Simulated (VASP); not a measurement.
**W16S31 (a cell with a defect): single point with PBE**

The system is W16S31 (a cell with a defect).

```
CELL_PARAMETERS angstrom
-3.15800 -5.46982 0.00000
9.47400 -5.46982 0.00000
0.00000 1.82327 12.32667
ATOMIC_POSITIONS crystal
W 0.00078 0.00048 0.00136
W 0.50089 0.00049 0.00197
W 0.25077 0.25052 0.00193
W 0.36826 0.12212 0.50311
W 0.75107 0.25054 0.00200
W 0.88376 0.12214 0.50309
W 0.50097 0.50067 0.00218
W 0.62437 0.37300 0.49642
W 0.00091 0.50064 0.00218
W 0.12481 0.37169 0.49823
W 0.75096 0.75076 0.00217
W 0.87482 0.62547 0.49714
W 0.25086 0.75073 0.00217
W 0.37416 0.62550 0.49712
W 0.12610 0.88226 0.50349
W 0.62572 0.87812 0.50224
S 0.59377 0.03140 0.37503
S 0.33767 0.27312 0.37133
S 0.46886 0.15666 0.87427
S 0.84802 0.27314 0.37129
S 0.96880 0.15681 0.87398
S 0.59225 0.53112 0.36900
S 0.71878 0.40679 0.87431
S 0.09254 0.52944 0.37015
S 0.21885 0.40677 0.87429
S 0.84752 0.78968 0.37404
S 0.96874 0.65661 0.87437
S 0.33951 0.78969 0.37399
S 0.46883 0.65664 0.87439
S 0.21907 0.90645 0.87401
S 0.71841 0.90642 0.87399
S 0.15877 0.05379 0.63382
S 0.65798 0.05636 0.62992
S 0.40924 0.30112 0.62634
S 0.53306 0.17789 0.12969
S 0.90490 0.30113 0.62634
S 0.03310 0.17722 0.12962
S 0.65639 0.55130 0.62400
S 0.78306 0.42774 0.12984
S 0.15642 0.55171 0.62394
S 0.28309 0.42774 0.12980
S 0.91053 0.80170 0.62800
S 0.03308 0.67817 0.13003
S 0.40438 0.80170 0.62795
S 0.53304 0.67820 0.13000
S 0.28226 0.92859 0.12986
S 0.78377 0.92856 0.12989
```

| Quantity | Value |
| --- | --- |
| Program | VASP 6.6.1 |
| Task | single point |
| Functional | PBE |
| Potentials or basis | VASP PAW PBE potentials, release 64 (W_sv, S) |
| Cutoff | 520 eV |
| k mesh | 2 × 1 × 1 |
| Occupations | gaussian, width 0.05 eV |
| Spin | collinear spin, zero start |

```yaml
Pressure: 2.5 GPa
Largest_force: 0.017 eV/Å
Band_gap_on_the_k_mesh: 0.64 eV
Net_moment: 0.00 μB per cell
Valence_electrons_inside_the_program's_atomic_spheres: W 12.04, 12.03, 11.97, 12.00, 12.01 (each value once); S 3.72, 3.73, 3.71 (each value once)
```

Forces on the atoms (eV/Å):
```
W    0.002  0.000  0.001
W    0.001  0.000 -0.001
W    0.000  0.001 -0.003
W   -0.004 -0.001  0.006
W    0.001  0.001 -0.002
W   -0.002 -0.001  0.003
W    0.002  0.000 -0.001
W   -0.002  0.004  0.003
W    0.002 -0.001 -0.001
W    0.008 -0.001  0.003
W    0.002  0.000  0.003
W   -0.001  0.000 -0.003
W    0.002  0.000  0.003
W   -0.002  0.002 -0.004
W    0.006 -0.005 -0.009
W    0.008 -0.006 -0.013
S   -0.006  0.001 -0.009
S   -0.006 -0.004  0.001
S    0.003 -0.001 -0.003
S   -0.005  0.002  0.005
S    0.003 -0.001 -0.002
S    0.000 -0.003 -0.004
S    0.000  0.000 -0.003
S    0.001  0.000 -0.002
S    0.000  0.000 -0.003
S   -0.006  0.015 -0.007
S   -0.002  0.001 -0.002
S   -0.013 -0.003 -0.005
S   -0.002  0.001 -0.002
S    0.003  0.000  0.000
S    0.000 -0.001  0.002
S    0.000  0.002  0.011
S    0.008 -0.003  0.001
S    0.005 -0.001  0.001
S   -0.001  0.000  0.003
S    0.002 -0.004 -0.003
S   -0.003  0.000  0.001
S    0.002  0.000  0.008
S   -0.001  0.001  0.001
S   -0.001  0.003  0.004
S   -0.001  0.000  0.002
S    0.002  0.003  0.002
S   -0.001  0.000  0.004
S    0.000 -0.003 -0.003
S    0.001 -0.001  0.005
S   -0.003  0.002  0.006
S   -0.004  0.001  0.006
```

Stress tensor (GPa, compression positive):
```
 2.41 -0.36  0.04
-0.36  1.99  0.07
 0.04  0.07  3.22
```

Levels at points of the mesh, in eV from the valence-band top:
Spin up:
```tsv
k point	band 201	band 202	band 203	band 204	band 205	band 206	band 207	band 208	band 209	band 210
(0.00, 0.00, 0.00)	-1.19	-1.18	-1.13	-0.72	0.00	0.68	0.91	1.44	1.51	1.63
(0.50, 0.00, 0.00)	-1.12	-0.79	-0.78	-0.75	-0.75	0.64	0.83	1.24	1.27	1.33
```
Spin down:
```
           k point  band 202  band 203  band 204  band 205  band 206  band 207  band 208  band 209
(0.00, 0.00, 0.00)     -1.18     -1.13     -0.72      0.00      0.68      0.91      1.44      1.51
(0.50, 0.00, 0.00)     -0.79     -0.78     -0.75     -0.75      0.64      0.83      1.24      1.27
```

Wall time 4.9 min on 1 × NVIDIA H100 80GB with 1 thread of Intel(R) Xeon(R) Platinum 8481C CPU @ 2.70GHz (Sapphire Rapids), with other jobs on the host, peak memory 2 GiB.

Caveat: the k points lie up to 0.58 Å⁻¹ apart; spin-orbit coupling is left out, which moves the levels of the heavy elements.
